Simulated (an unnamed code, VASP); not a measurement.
GaCo: VASP beside the unnamed code

```xyz
2
Lattice="2.8831 0.0000 0.0000 0.0000 2.8831 0.0000 0.0000 0.0000 2.8831" Properties=species:S:1:pos:R:3 pbc="T T T"
Ga    1.4416    1.4416    1.4416
Co   -0.1414   -0.1414   -0.1000
```

Alike in both runs: task single point; functional PBEsol; k mesh 16 × 16 × 16; occupations gaussian, width 0.15 eV; no spin polarisation.

|  | VASP | unnamed code |
| --- | --- | --- |
| version | VASP 6.6.1 | unnamed code |
| potentials or method | VASP PAW PBE potentials, release 64 (Ga_d, Co) | scalar-relativistic, plane waves, PAW |
| plane-wave cutoff (eV) | 520 | 420 |
| valence electrons in the cell | 22 | 30 |

|  | VASP | unnamed code | unnamed code less VASP |
| --- | --- | --- | --- |
| gap on the k mesh at the Fermi level (eV) | none | none | - |
| pressure (GPa) | -3.9 | -4.0 | -0.11 |
| traceless stress, the component that is largest in VASP (GPa) | 3.61 | 3.60 | -0.014 |
| rms of the force components (eV/Å) | 0.850 | 0.844 | -0.0058 |

VASP's potentials were made for PBE, not for PBEsol. Atom by atom the forces differ by 0.006 eV/Å (rms over components). A gap of «none» marks a metal or a gap that the smearing closes. VASP's potentials hold 22 valence electrons a cell and the unnamed code's 30, so a difference there can come from the potentials and not from the codes.

Run times:

|  | VASP | unnamed code |
| --- | --- | --- |
| wall time | not given | 48 s |
| run on | 1 core | 1 thread |
| processor | AMD EPYC 7R13 (Zen 3) | Arm Neoverse V1 |
| launch command | `mpirun -np 1 vasp_std > vasp.out` | `dft run input.yaml --threads 1 --pin off --max-ram 2560MiB --backend cpu --events-out ev --progress --plain --runs-dir out` |

Each run was timed once on a shared host, so it is rough. A time includes anything else that the run computed. The unnamed code was a development build. These times show the scale of the cost.
